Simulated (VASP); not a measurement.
# TePb in VASP: notebook

Runs on TePb. Level: PBE. Tasks: single point.

All numbers are computed with VASP 6.6.1; they aren't measurements. Logs are shortened: lines on timing, memory, paths and dates and some standing lists are left out, and cuts for length are marked.

## 1. The cell of the first run

Symmetry: Fm-3m, No. 225, cubic system. Conventional cell: a = 6.570 Å, b = 6.570 Å, c = 6.570 Å, α = 90.00°, β = 90.00°, γ = 90.00°. Within 4.3 Å of Pb (site symmetry m-3m) lie 6 Te at 3.28 Å. Within 4.3 Å of Te (site symmetry m-3m) lie 6 Pb at 3.28 Å.

## 2. Single point, PBE

INCAR reads:

```
  ALGO = Normal
  EDIFF = 1E-6
  ENCUT = 500
  GGA = PE
  GGA_COMPAT = False
  ISIF = 2
  ISMEAR = 0
  LASPH = True
  LCHARG = False
  LREAL = False
  LWAVE = False
  NBANDS = 28
  NELM = 120
  PREC = Accurate
  SIGMA = 0.1
```

KPOINTS reads:

```
k-points
0
Gamma
  4 4 4
```

POSCAR reads:

```
TePb
1.0
    4.6456710732      0.0000000000      0.0000000000
    0.0000000000      4.6456710732      0.0000000000
    0.0000000000      0.0000000000      6.5699709960
Pb Te
2 2
Direct
    0.0000000000      0.0000000000      0.0000000000
    0.5000000000      0.5000000000      0.5000000000
    0.5000000000      0.5000000000      0.0000000000
    0.0000000000      0.0000000000      0.5000000000
```

Potentials or basis: VASP PAW PBE potentials, release 64 (Pb_d, Te).

Run with:

```sh
$ cat potpaw_PBE.64/Pb_d/POTCAR potpaw_PBE.64/Te/POTCAR > POTCAR
$ mpirun -np 1 vasp_std > vasp.out
```

OUTCAR:

```text
EDIFF = 1E-6
   ENCUT = 500
   GGA = PE
   ISIF = 2
   ISMEAR = 0
   LASPH = True
   LREAL = False
   NELM = 120
   PREC = Accurate

 ion  position               nearest neighbor table
   1  0.000  0.000  0.000-   4 3.28   4 3.28   3 3.28   3 3.28   3 3.28   3 3.28
   2  0.500  0.500  0.500-   3 3.28   3 3.28   4 3.28   4 3.28   4 3.28   4 3.28
   3  0.500  0.500  0.000-   2 3.28   2 3.28   1 3.28   1 3.28   1 3.28   1 3.28
   4  0.000  0.000  0.500-   1 3.28   1 3.28   2 3.28   2 3.28   2 3.28   2 3.28

  LATTYP: Found a simple tetragonal cell.
 ALAT       =     4.6456710732
 C/A-ratio  =     1.4142135533

  Lattice vectors:

 A1 = (   4.6456710732,   0.0000000000,   0.0000000000)
 A2 = (   0.0000000000,   4.6456710732,   0.0000000000)
 A3 = (   0.0000000000,   0.0000000000,   6.5699709960)

Analysis of symmetry for initial positions (statically):
=====================================================================
 Subroutine PRICEL returns following result:

  LATTYP: Found a face centered cubic cell.
 ALAT       =     6.5699710170

  Lattice vectors:

 A1 = (  -2.3228355366,  -2.3228355366,  -3.2849854980)
 A2 = (   2.3228355366,  -2.3228355366,  -3.2849854980)
 A3 = (   0.0000000000,  -4.6456710732,  -0.0000000000)

   2 primitive cells build up your supercell.

 Routine SETGRP: Setting up the symmetry group for a
 simple tetragonal supercell.

 Subroutine GETGRP returns: Found 16 space group operations
 (whereof 16 operations were pure point group operations)
 out of a pool of 16 trial point group operations.

The static configuration has the point symmetry D_4h.

Analysis of symmetry for dynamics (positions and initial velocities):
=====================================================================
 Subroutine PRICEL returns following result:

  LATTYP: Found a face centered cubic cell.
 ALAT       =     6.5699710170

  Lattice vectors:

 A1 = (  -2.3228355366,  -2.3228355366,  -3.2849854980)
 A2 = (   2.3228355366,  -2.3228355366,  -3.2849854980)
 A3 = (   0.0000000000,  -4.6456710732,  -0.0000000000)

   2 primitive cells build up your supercell.

 Routine SETGRP: Setting up the symmetry group for a
 simple tetragonal supercell.

 Subroutine GETGRP returns: Found 16 space group operations
 (whereof 16 operations were pure point group operations)
 out of a pool of 16 trial point group operations.

The dynamic configuration has the point symmetry D_4h.
[... 89 lines left out ...]
   LASPH  =      T    aspherical Exc in radial PAW
   ENCUT  =  500.0 eV  36.75 Ry    6.06 a.u.   8.47  8.47 11.98*2*pi/ulx,y,z
   NELM   =    120;   NELMIN=  2; NELMDL= -5     # of ELM steps
   EDIFF  = 0.1E-05   stopping-criterion for ELM
   LREAL  =      F    real-space projection
   EDIFFG = 0.1E-04   stopping-criterion for IOM
   NSW    =      0    number of steps for IOM
   IBRION =     -1    ionic relax: 0-MD 1-quasi-New 2-CG
   NFREE  =      0    steps in history (QN), initial steepest desc. (CG)
   ISIF   =      2    stress and relaxation
   ISYM   =      2    0-nonsym 1-usesym 2-fastsym
   POTIM  = 0.5000    time-step for ionic-motion
   TEBEG  =    0.0;   TEEND  =   0.0 temperature during run
   PSTRESS=    0.0 pullay stress
   NELECT =      40.0000    total number of electrons
   NUPDOWN=      -1.0000    fix difference up-down
   EMIN   =  10.00;   EMAX   =-10.00  energy-range for DOS
   EFERMI =   0.00;   METHOD = LEGACY
   ISMEAR =     0;   SIGMA  =   0.10  broadening in eV -4-tet -1-fermi 0-gaus
   EFERMI_NEDOS =   21; number of points for ismear=-14 and -15
   IALGO  =     38    algorithm
   IMIX   =      4    mixing-type and parameters
     AMIX     =   0.40;   BMIX     =  1.00
     AMIX_MAG =   1.60;   BMIX_MAG =  1.00
  volume/ion in A,a.u.               =      35.45       239.22
  Fermi-wavevector in a.u.,A,eV,Ry     =   1.073680  2.028960 15.684632  1.152788
  Thomas-Fermi vector in A             =   2.209486
   LORBIT       =      0    0 simple, 1 ext, 2 COOP (PROOUT), +10 PAW based schemes
   GGA     = PE    functional components
   LHFCALC =     F    Hartree Fock is set to
   AEXX    =    0.0000 exact exchange contribution
   IVDW    =     0    specifies the selected vdW correction
   LEPSILON=     F    determine dielectric tensor
   LRPA    =     F    only Hartree local field effects (RPA)
 non-spin polarized calculation
 Gauss-broadening in eV      SIGMA  =   0.10
  energy-cutoff  :      500.00
  volume of cell :      141.79
 maximum number of plane-waves:      3648
 NGX is ok and might be reduce to    36

 number of electron      39.9999988 magnetization

 Free energy of the ion-electron system (eV)
  ---------------------------------------------------
  ext. energy  EPLUGINS =         0.00000000
  ---------------------------------------------------
  free energy    TOTEN  =       -15.03154632 eV

  energy without entropy =      -15.03154632  energy(sigma->0) =      -15.03154632

 E-fermi :   5.4046     XC(G=0):  -9.0801

 val. band max:        4.9893357110   @ k =   0.5000   0.0000   0.5000
 cond. band min:       5.8215361759   @ k =   0.5000   0.0000   0.5000
 fundamental gap:      0.8322004649
 Fermi energy:         5.4045869362

 k-point     1 :       0.0000    0.0000    0.0000
  band No.  band energies     occupation
      1     -11.7035      2.00000
      2     -11.6578      2.00000
      3     -11.6564      2.00000
      4     -11.6559      2.00000
      5     -11.6506      2.00000
      6     -11.6506      2.00000
[... 547 lines left out ...]
     27      11.7396      0.00000
     28      11.7396      0.00000

------------------------ aborting loop because EDIFF is reached ----------------------------------------

  FORCE on cell =-STRESS in cart. coord.  units (eV):
  Direction    XX          YY          ZZ          XY          YZ          ZX
  --------------------------------------------------------------------------------------
  -------------------------------------------------------------------------------------
  Total       -0.0324927     -0.0324927     -0.0706980      0.0000000      0.0000000      0.0000000
  in kB       -0.3671440     -0.3671440     -0.7988353      0.0000000      0.0000000      0.0000000
  external PRESSURE =      -0.5110411 kB  Pullay stress =       0.0000000 kB

 VOLUME and BASIS-vectors are now :
 -----------------------------------------------------------------------------
  energy-cutoff  :      500.00
  volume of cell :      141.79
      direct lattice vectors                 reciprocal lattice vectors
     4.645671073  0.000000000  0.000000000     0.215254155  0.000000000  0.000000000
     0.000000000  4.645671073  0.000000000     0.000000000  0.215254155  0.000000000
     0.000000000  0.000000000  6.569970996     0.000000000  0.000000000  0.152207673

 POSITION                                       TOTAL-FORCE (eV/Angst)
 -----------------------------------------------------------------------------------
      0.00000      0.00000      0.00000        -0.000000      0.000000      0.000000
      2.32284      2.32284      3.28499         0.000000     -0.000000     -0.000000
      2.32284      2.32284      0.00000        -0.000000      0.000000      0.000000
      0.00000      0.00000      3.28499        -0.000000      0.000000      0.000000
 -----------------------------------------------------------------------------------
    total drift:                                0.000000      0.000000      0.000000

  FREE ENERGIE OF THE ION-ELECTRON SYSTEM (eV)
  ---------------------------------------------------
  free  energy   TOTEN  =       -15.0315463248 eV

  energy  without entropy=      -15.0315463246  energy(sigma->0) =      -15.03154632
```

OSZICAR:

```text
N       E                     dE             d eps       ncg     rms          rms(c)
DAV:   1     0.376024637631E+03    0.37602E+03   -0.17188E+04  1008   0.134E+03
DAV:   2     0.224176417460E+02   -0.35361E+03   -0.34412E+03  1028   0.366E+02
DAV:   3    -0.136654169470E+02   -0.36083E+02   -0.35519E+02  1324   0.136E+02
DAV:   4    -0.152450426478E+02   -0.15796E+01   -0.15757E+01  1240   0.306E+01
DAV:   5    -0.153221658248E+02   -0.77123E-01   -0.77119E-01  1368   0.663E+00    0.422E+00
DAV:   6    -0.150341878816E+02    0.28798E+00   -0.61981E-01  1356   0.463E+00    0.264E+00
DAV:   7    -0.150284911521E+02    0.56967E-02   -0.21627E-01  1304   0.182E+00    0.117E+00
DAV:   8    -0.150314451490E+02   -0.29540E-02   -0.25567E-02  1132   0.128E+00    0.311E-01
DAV:   9    -0.150315384860E+02   -0.93337E-04   -0.33062E-03  1260   0.509E-01    0.131E-01
DAV:  10    -0.150315342101E+02    0.42759E-05   -0.66039E-04  1100   0.197E-01    0.231E-02
DAV:  11    -0.150315607825E+02   -0.26572E-04   -0.28584E-04  1360   0.118E-01    0.375E-02
DAV:  12    -0.150315519092E+02    0.88733E-05   -0.22990E-05  1096   0.277E-02    0.265E-02
DAV:  13    -0.150315462769E+02    0.56324E-05   -0.82316E-06  1044   0.220E-02    0.225E-02
DAV:  14    -0.150315463248E+02   -0.47933E-07   -0.66480E-06  1060   0.124E-02
   1 F= -.15031546E+02 E0= -.15031546E+02  d E =-.213815E-09
```

stdout:

```text
POSCAR found type information on POSCAR PbTe
 POSCAR found :  2 types and       4 ions
 scaLAPACK will be used
 LDA part: xc-table for (Slater+PW92), standard interpolation
 POSCAR, INCAR and KPOINTS ok, starting setup
 FFT: planning ... GRIDC
 FFT: planning ... GRID_SOFT
 FFT: planning ... GRID
 WAVECAR not read
 entering main loop
```

It took 96 s on 1 thread of Intel Xeon 8481C, shared host; peak memory 0.26 GiB.

Results:

* Free energy: -15.0315 eV
* Pressure: -0.1 GPa
* Band gap on the k mesh: 0.83 eV

Levels at points of the mesh, in eV from the valence-band top:
```csv
k point,band 16,band 17,band 18,band 19,band 20,band 21,band 22,band 23,band 24,band 25
"(0.00, 0.00, 0.00)",-2.51,-2.51,-1.15,-1.15,-1.15,3.51,4.03,4.03,4.03,5.30
"(0.50, 0.00, 0.00)",-2.78,-0.90,-0.90,-0.53,-0.53,1.69,1.69,1.85,1.85,4.62
"(0.50, 0.50, 0.00)",-4.11,-2.51,-2.51,-2.51,-2.51,3.51,3.51,5.30,5.30,5.30
"(0.00, 0.00, 0.50)",-1.91,-1.91,-1.91,-1.23,-1.23,2.55,2.55,4.25,4.25,4.42
"(0.50, 0.00, 0.50)",-0.73,-0.73,-0.73,0.00,0.00,0.83,0.83,1.40,1.40,1.40
"(0.50, 0.50, 0.50)",-3.44,-3.44,-3.44,-0.27,-0.27,1.73,1.73,5.20,5.20,5.20
```

Caveat: spin-orbit coupling is left out, which moves the levels of the heavy elements.

## 3. Single point, PBE

This run uses another cell than the first one, of 35.52 Å³/atom.

INCAR: that of step 2 with these lines changed.

```diff
@@ -8,4 +8,6 @@
   LASPH = True
-  LCHARG = False
+  LCHARG = True
+  LELF = True
   LREAL = False
+  LVHAR = True
   LWAVE = False
@@ -14,2 +16,2 @@
   PREC = Accurate
-  SIGMA = 0.1
+  SIGMA = 0.02
```

KPOINTS reads:

```
k-points
0
Gamma
  6 6 4
```

POSCAR: that of step 2 with these lines changed.

```diff
@@ -4,3 +4,3 @@
     0.0000000000      4.6456710732      0.0000000000
-    0.0000000000      0.0000000000      6.5699709960
+    0.0000000000      0.0000000000      6.5834751373
 Pb Te
```

Potentials or basis: VASP PAW PBE potentials, release 64 (Pb_d, Te).

Run with:

```sh
$ cat potpaw_PBE.64/Pb_d/POTCAR potpaw_PBE.64/Te/POTCAR > POTCAR
$ mpirun -np 1 vasp_std > vasp.out
```

Run time: 2 min. Hardware: 1 thread of Intel Xeon 8481C, shared host; peak memory 0.29 GiB.

Results (log left out):

```yaml
Free_energy: -15.0418 eV
Pressure: -0.2 GPa
Band_gap_on_the_k_mesh: 0.84 eV
```

Stress tensor (GPa, compression positive):
```
-0.21  0.00  0.00
 0.00 -0.21  0.00
 0.00  0.00 -0.13
```

Levels at points of the mesh, in eV from the valence-band top:
```
           k point  band 16  band 17  band 18  band 19  band 20  band 21  band 22  band 23  band 24  band 25
(0.00, 0.00, 0.00)    -2.50    -2.50    -1.15    -1.15    -1.13     3.52     3.99     4.04     4.04     5.30
(0.50, 0.00, 0.00)    -2.76    -0.89    -0.89    -0.52    -0.52     1.69     1.69     1.86     1.86     4.60
(0.50, 0.50, 0.00)    -4.09    -2.51    -2.51    -2.49    -2.49     3.52     3.52     5.27     5.27     5.32
(0.00, 0.00, 0.50)    -1.90    -1.90    -1.90    -1.23    -1.23     2.54     2.54     4.27     4.27     4.43
(0.50, 0.00, 0.50)    -0.73    -0.72    -0.72     0.00     0.00     0.84     0.84     1.40     1.40     1.41
(0.50, 0.50, 0.50)    -3.43    -3.43    -3.43    -0.28    -0.28     1.72     1.72     5.21     5.21     5.21
```

Caveat: spin-orbit coupling is left out, which moves the levels of the heavy elements.

## 4. Single point, PBE

INCAR reads:

```
SYSTEM = TePb
PREC     = Accurate       ! precision mode
ENCUT    = 500            ! plane-wave cutoff, eV
EDIFF    = 1E-6           ! SCF threshold, eV
ISMEAR   = 0              ! smearing method
SIGMA    = 0.02           ! smearing width, eV
LREAL    = .FALSE.        ! projectors in reciprocal space
LASPH    = .TRUE.         ! aspherical terms in the spheres
NELM     = 120            ! most SCF steps
ALGO     = Normal         ! electronic algorithm
ISIF     = 2              ! what is computed and relaxed
LWAVE    = .FALSE.        ! write WAVECAR
LCHARG   = .FALSE.        ! write CHGCAR
GGA      = PE             ! functional
NBANDS   = 28             ! bands
GGA_COMPAT= .FALSE.
```

KPOINTS reads:

```
Automatic mesh
0
G
  6 6 4
  0 0 0
```

POSCAR: that of step 3 with these lines changed.

```diff
@@ -4,3 +4,3 @@
     0.0000000000      4.6456710732      0.0000000000
-    0.0000000000      0.0000000000      6.5834751373
+    0.0000000000      0.0000000000      6.5699709960
 Pb Te
```

Run with:

```sh
$ cat potpaw_PBE.64/Pb_d/POTCAR potpaw_PBE.64/Te/POTCAR > POTCAR
$ mpirun -np 1 vasp_std > vasp.out
```

Wall time 94 s (1 thread of Intel Xeon 8481C, shared host); peak memory 0.29 GiB.

The run converged. Its results:

- Free energy: -15.0416 eV
- Pressure: -0.1 GPa
- Band gap on the k mesh: 0.83 eV

Levels at points of the mesh, in eV from the valence-band top:
```tsv
k point	band 16	band 17	band 18	band 19	band 20	band 21	band 22	band 23	band 24	band 25
(0.00, 0.00, 0.00)	-2.51	-2.51	-1.16	-1.15	-1.15	3.51	4.03	4.03	4.03	5.30
(0.50, 0.00, 0.00)	-2.78	-0.90	-0.90	-0.53	-0.53	1.69	1.69	1.86	1.86	4.62
(0.50, 0.50, 0.00)	-4.11	-2.51	-2.51	-2.51	-2.51	3.51	3.51	5.30	5.30	5.30
(0.00, 0.00, 0.50)	-1.91	-1.91	-1.91	-1.23	-1.23	2.55	2.55	4.26	4.26	4.43
(0.50, 0.00, 0.50)	-0.73	-0.73	-0.73	0.00	0.00	0.83	0.83	1.40	1.40	1.40
(0.50, 0.50, 0.50)	-3.43	-3.43	-3.43	-0.28	-0.28	1.73	1.73	5.20	5.20	5.20
```

Caveat: spin-orbit coupling is left out, which moves the levels of the heavy elements. A k mesh can miss the band edges.

## 5. Overview

| cell | k mesh | smearing | gap on the mesh (eV) | pressure (GPa) |
| --- | --- | --- | --- | --- |
| a = 4.646, b = 4.646, c = 6.570 Å, 4 atoms | 4 × 4 × 4 | gaussian 0.1 eV | 0.83 | -0.1 |
| a = 4.646, b = 4.646, c = 6.583 Å, 4 atoms | 6 × 6 × 4 | gaussian 0.02 eV | 0.84 | -0.2 |
| a = 4.646, b = 4.646, c = 6.570 Å, 4 atoms | 6 × 6 × 4 | gaussian 0.02 eV | 0.83 | -0.1 |

Alike in all rows: task single point; level PBE; potentials or basis VASP PAW PBE potentials, release 64 (Pb_d, Te); no spin polarisation; cutoff (eV) 500.

Caveats: spin-orbit coupling is left out, which moves the levels of the heavy elements.

Absolute energies hang on the potentials; compare differences alone.
